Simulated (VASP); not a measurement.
MoH6:

```
H Mo
1.0
     5.59821    0.00000    0.00000
     0.00000    2.57616    2.17197
     0.00000   -2.57616    2.17197
H Mo
6 1
Direct
  0.74061 0.84659 0.09635
  0.25939 0.09635 0.84659
  0.74061 0.09635 0.84659
  0.25939 0.84659 0.09635
  0.50000 0.66880 0.03707
  0.50000 0.03707 0.66880
  0.50000 0.18360 0.18360
```

The cell was generated, and may not be a known phase.

| Quantity | Value |
| --- | --- |
| Program | VASP 6.6.1 |
| Task | relaxation of cell and atoms |
| Functional | PBE |
| Potentials or basis | VASP PAW PBE potentials, release 64 (H, Mo_sv) |
| Cutoff | 500 eV |
| k mesh | 2 × 4 × 4 |
| Occupations | gaussian, width 0.15 eV |
| Spin | no spin polarisation |

At the start: pressure 0.4 GPa; volume 8.95 Å³/atom.

Question: How do energy, volume and symmetry change on relaxing?

Answer: Over 30 steps the energy falls by 120.8 meV/atom and the volume is 7.56 Å³/atom (-15.5 %); space group Amm2 (No. 38, to 0.1 Å) before and after.

The path:
```csv
step,energy change (eV),largest force (eV/Å),pressure (GPa),volume (Å³)
1,0.0000,0.9908,0.37,62.65
2,-0.1307,0.8578,1.08,62.83
3,-0.2067,1.5026,2.52,63.08
4,-0.2742,0.6299,0.33,63.65
5,-0.3071,0.3419,-2.21,64.37
6,-0.3418,0.2809,-2.31,64.05
7,-0.4287,0.2056,-2.59,63.09
8,-0.5136,0.2911,-2.85,61.14
9,-0.5665,0.2934,-0.92,58.93
10,-0.5802,0.3242,1.04,57.17
11,-0.6152,0.4491,-0.36,56.36
12,-0.6228,0.9613,-1.32,55.71
13,-0.6415,0.9271,-1.13,55.29
14,-0.6862,0.8175,-0.43,54.03
15,-0.7030,0.5767,1.54,51.56
16,-0.7102,0.6769,0.69,52.48
17,-0.7258,0.4414,0.95,52.65
18,-0.7444,0.2995,1.72,53.07
19,-0.7569,0.2255,0.80,53.48
20,-0.7711,0.1886,-1.42,54.58
21,-0.7834,0.1686,-1.25,54.52
22,-0.8079,0.1289,-0.66,54.33
23,-0.8050,0.2941,0.68,53.90
24,-0.8152,0.1953,-0.08,54.15
25,-0.8250,0.1682,0.12,54.04
26,-0.8274,0.3751,0.32,53.96
27,-0.8331,0.1276,-0.46,53.97
28,-0.8341,0.1225,-0.92,53.98
29,-0.8385,0.1092,-0.61,53.72
30,-0.8459,0.0691,0.42,52.94
```

Final structure:
```yaml
crystal:
  lattice:
    - [5.28064, 0.00000, 0.00000]
    - [0.00000, 2.29593, 2.18339]
    - [0.00000, -2.29593, 2.18339]
  atoms:
    - { symbol: H, position: [0.73366, 0.79334, 0.21235] }
    - { symbol: H, position: [0.26634, 0.21235, 0.79334] }
    - { symbol: H, position: [0.73366, 0.21235, 0.79334] }
    - { symbol: H, position: [0.26634, 0.79334, 0.21235] }
    - { symbol: H, position: [0.50000, 0.67071, 0.90812] }
    - { symbol: H, position: [0.50000, 0.90812, 0.67071] }
    - { symbol: Mo, position: [0.50000, 0.18511, 0.18511] }
```

Caveat: the k points lie up to 0.59 Å⁻¹ apart in the final cell; the volume moved by over 15 % at a fixed basis, so the end points are rough; the relaxation stopped at a loose force limit of 0.08 eV/Å, so its end isn't a converged minimum.

Cost: the PBE cell relaxation behind this (7 atoms in its input) took 8.6 min of wall time on one MPI rank of Intel Xeon 8481C. Launch command: `mpirun -np 1 vasp_std > vasp.out`. The host was shared with other jobs.
